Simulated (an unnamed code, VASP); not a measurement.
## H2C32O in VASP and in the unnamed code

```xyz
35
Lattice="9.8640 0.0000 0.0000 -4.9320 8.5425 0.0000 0.0000 0.0000 13.0000" Properties=species:S:1:pos:R:3 pbc="T T T"
C    -0.0045   -0.0028    0.7983
C     1.2283    0.7094    0.7975
C    -1.2379    2.1338    0.7966
C    -0.0048    2.8453    0.7963
C    -2.4710    4.2690    0.7956
C    -1.2380    4.9806    0.7960
C    -3.7039    6.4041    0.7969
C    -2.4710    7.1161    0.7971
C     2.4610   -0.0027    0.7974
C     3.6937    0.7094    0.7975
C     1.2280    2.1332    0.7968
C     2.4609    2.8451    0.7967
C    -0.0050    4.2689    0.7961
C     1.2279    4.9805    0.7964
C    -1.2381    6.4041    0.7968
C    -0.0052    7.1158    0.7974
C     4.9265   -0.0029    0.7982
C     6.1597    0.7094    0.7985
C     3.6938    2.1332    0.7970
C     4.9267    2.8454    0.7969
C     2.4610    4.2688    0.7965
C     3.6940    4.9805    0.7966
C     1.2279    6.4040    0.7970
C     2.4610    7.1156    0.7974
C     7.3930   -0.0031    0.7983
C     8.6263    0.7095    0.7984
C     6.1600    2.1338    0.7971
C     7.3931    2.8456    0.7957
C     4.9270    4.2690    0.7965
C     6.1601    4.9806    0.7962
C     3.6941    6.4041    0.7970
C     4.9271    7.1158    0.7976
O     7.3816    1.2263    4.4537
H     6.5986    1.1818    3.8821
H     8.1087    0.9567    3.8703
```

Alike in both runs: functional PBE; k mesh 2 × 2 × 1; occupations fermi-dirac, width 0.05 eV; no spin polarisation.

The unnamed code relaxed the structure, and its values are those at the end. VASP's run is a single point on that final structure, the one shown.

|  | VASP | unnamed code |
| --- | --- | --- |
| version | VASP 6.6.1 | unnamed code |
| potentials or method | VASP PAW PBE potentials, release 64 (C, O, H) | scalar-relativistic, plane waves, PAW |
| plane-wave cutoff (eV) | 520 | 420 |
| valence electrons in the cell | 136 | 136 |

```csv
,VASP,unnamed code,unnamed code less VASP
rms of the force components (eV/Å),0.016,0.004,-0.0120
```

Cost of the runs:

|  | VASP | unnamed code |
| --- | --- | --- |
| wall time | not given | 167 s |
| run on | 1 core | 2 threads |
| processor | Intel Xeon Platinum 8488C (Sapphire Rapids) | AMD EPYC 7B13 (Zen 3) |
| launch command | `mpirun -np 1 vasp_std > vasp.out` | `dft run input.yaml --threads 2 --pin off --max-ram 5120MiB --backend cpu --events-out ev --progress --plain --runs-dir out` |

Each time is that of a single run on a host shared with other jobs, which can slow it. The unnamed code's time covers its whole relaxation, of 20 steps. The unnamed code was a development build. These times show the scale of the cost.
